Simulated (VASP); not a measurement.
# Ni (Pm-3m) in VASP: notebook, part 2 of 2

VASP 6.6.1.

**4. Single point, PBE**

This run uses another cell than the first one, of 12.59 Å³/atom, 1.136 times its volume.

Input file INCAR:

```
PREC = Accurate
ENCUT = 520
EDIFF = 1E-6
ISMEAR = -1
SIGMA = 0.1
LREAL = F
LASPH = T
NELM = 100
ALGO = Normal
ISIF = 2
LWAVE = F
LCHARG = T
GGA = PE
LELF = T
LVHAR = T
NBANDS = 11
```

Input file KPOINTS:

```
regular mesh
0
Gamma
  14 14 14
```

Input file POSCAR:

```
Ni
1.0
    2.3265230022      0.0000000000      0.0000000000
    0.0000000000      2.3265230022      0.0000000000
    0.0000000000      0.0000000000      2.3265230022
Ni
1
Direct
    0.0000000000      0.0000000000      0.0000000000
```

Potentials or basis: VASP PAW PBE potentials, release 64 (Ni).

Command:

```console
cat potpaw_PBE.64/Ni/POTCAR > POTCAR
mpirun -np 1 vasp_std > vasp.out
```

OUTCAR:

```text
PREC = Accurate
   ENCUT = 520
   EDIFF = 1E-6
   ISMEAR = -1
   LREAL = F
   LASPH = T
   NELM = 100
   ISIF = 2
   GGA = PE

 ion  position               nearest neighbor table
   1  0.000  0.000  0.000-

  LATTYP: Found a simple cubic cell.
 ALAT       =     2.3265230022

  Lattice vectors:

 A1 = (   2.3265230022,   0.0000000000,   0.0000000000)
 A2 = (   0.0000000000,   2.3265230022,   0.0000000000)
 A3 = (   0.0000000000,   0.0000000000,   2.3265230022)

[... 504 lines left out ...]
      2       4.7355      2.00000
      3       5.5424      2.00000
      4       6.6542      1.99885
      5       7.1376      1.86478
      6       7.2083      1.74354
      7      14.8006      0.00000
      8      22.8648      0.00000
      9      30.2291      0.00000
     10      33.1373      0.00000
     11      33.6783      0.00000

 [... further k-points ...]
[... 5 lines left out ...]
  --------------------------------------------------------------------------------------
  -------------------------------------------------------------------------------------
  Total       -0.0037068     -0.0037068     -0.0037068     -0.0000000     -0.0000000      0.0000000
  in kB       -0.4716169     -0.4716169     -0.4716169     -0.0000000     -0.0000000      0.0000000
  external PRESSURE =      -0.4716169 kB  Pullay stress =       0.0000000 kB

 VOLUME and BASIS-vectors are now :
 -----------------------------------------------------------------------------
  energy-cutoff  :      520.00
  volume of cell :       12.59
      direct lattice vectors                 reciprocal lattice vectors
     2.326523002  0.000000000  0.000000000     0.429825967  0.000000000  0.000000000
     0.000000000  2.326523002  0.000000000     0.000000000  0.429825967  0.000000000
     0.000000000  0.000000000  2.326523002     0.000000000  0.000000000  0.429825967

 POSITION                                       TOTAL-FORCE (eV/Angst)
 -----------------------------------------------------------------------------------
      0.00000      0.00000      0.00000         0.000000      0.000000      0.000000
 -----------------------------------------------------------------------------------
    total drift:                                0.000000      0.000000      0.000000

  FREE ENERGIE OF THE ION-ELECTRON SYSTEM (eV)
  ---------------------------------------------------
  free  energy   TOTEN  =        -4.7965634713 eV

  energy  without entropy=       -4.7173765612  energy(sigma->0) =       -4.75697002
```

stdout:

```text
POSCAR found type information on POSCAR Ni
 POSCAR found :  1 types and       1 ions
 scaLAPACK will be used
 LDA part: xc-table for (Slater+PW92), standard interpolation
 POSCAR, INCAR and KPOINTS ok, starting setup
 FFT: planning ... GRIDC
 FFT: planning ... GRID_SOFT
 FFT: planning ... GRID
 WAVECAR not read
 entering main loop
```

Wall time 8.5 s (1 thread of Intel Xeon 6975P-C (Granite Rapids), shared host); peak memory 0.12 GiB.

Results:

```yaml
Free_energy: -4.7966 eV
Pressure: 0.0 GPa
Band_gap_on_the_k_mesh: zero (band 5 reaches 8.21 eV, above the bottom of band 6 at 6.93 eV)
```

Levels at points of the mesh, in eV from the Fermi level:
| k point | band 1 | band 2 | band 3 | band 4 | band 5 | band 6 | band 7 | band 8 | band 9 | band 10 |
| --- | --- | --- | --- | --- | --- | --- | --- | --- | --- | --- |
| (0.00, 0.00, 0.00) | -7.91 | -3.28 | -3.28 | 0.05 | 0.05 | 0.05 | 19.53 | 19.53 | 19.53 | 23.34 |
| (0.50, 0.00, 0.00) | -3.71 | -2.84 | -1.00 | -1.00 | -0.97 | 0.14 | 3.85 | 24.53 | 26.73 | 26.87 |
| (0.50, 0.50, 0.00) | -3.87 | -2.52 | -0.79 | -0.79 | 0.75 | 5.28 | 5.28 | 11.42 | 11.42 | 31.22 |
| (0.50, 0.50, 0.50) | -2.92 | -2.92 | -2.92 | 0.81 | 0.81 | 11.87 | 11.87 | 11.87 | 13.89 | 17.17 |

Caveat: the run has no spin polarisation. Spin polarisation is off, so any magnetic state and its effect on volume and gap are missing.

**5. Single point, PBE (volume scaled by 1.12)**

Input file INCAR:

```
PREC = Accurate ; ENCUT = 520
EDIFF = 1E-6 ; ISMEAR = -1
SIGMA = 0.1 ; LREAL = F
LASPH = T ; NELM = 60
ALGO = Normal ; ISIF = 2
LWAVE = F ; LCHARG = F
GGA = PE ; NBANDS = 11
```

Input file KPOINTS:

```
Automatic mesh
0
Gamma
  15 15 15
```

Input file POSCAR:

```
Ni
1.0
    2.4160913934      0.0000000000      0.0000000000
    0.0000000000      2.4160913934      0.0000000000
    0.0000000000      0.0000000000      2.4160913934
Ni
1
Direct
    0.0000000000      0.0000000000      0.0000000000
```

Command:

```console
cat potpaw_PBE.64/Ni/POTCAR > POTCAR
mpirun -np 1 vasp_std > vasp.out
```

Run time: 9.3 s. Hardware: 1 thread of Intel Xeon 6975P-C (Granite Rapids), shared host; peak memory 0.13 GiB.

Results (log left out):

| Quantity | Value |
| --- | --- |
| Free energy | -4.7322 eV |
| Pressure | -12.4 GPa |
| Band gap on the k mesh | zero (band 5 reaches 6.67 eV, above the bottom of band 6 at 5.69 eV) |

Levels at points of the mesh, in eV from the Fermi level:
```csv
k point,band 1,band 2,band 3,band 4,band 5,band 6,band 7,band 8,band 9,band 10
"(0.00, 0.00, 0.00)",-7.20,-2.80,-2.80,0.02,0.02,0.02,18.22,18.22,18.22,21.79
```

Caveat: the cell differs from its parent crystal (volume scaled by 1.12); the run has no spin polarisation. Spin polarisation is off, so any magnetic state and its effect on volume and gap are missing.

**6. Overview**

```tsv
cell	k mesh	gap on the mesh (eV)	pressure (GPa)
a = 2.229 Å, 1 atom	15 × 15 × 15	none	24.8
a = 2.295 Å, 1 atom	15 × 15 × 15	none	6.3
a = 2.327 Å, 1 atom	14 × 14 × 14	none	0.0
a = 2.416 Å, 1 atom	15 × 15 × 15	none	-12.4
```

Alike in all rows: task single point; level PBE; potentials or basis VASP PAW PBE potentials, release 64 (Ni); no spin polarisation; cutoff (eV) 520; smearing fermi-dirac 0.1 eV.

Caveats: the run has no spin polarisation.

Total energies depend on the potentials used, so only differences within one code and one set of settings carry meaning.
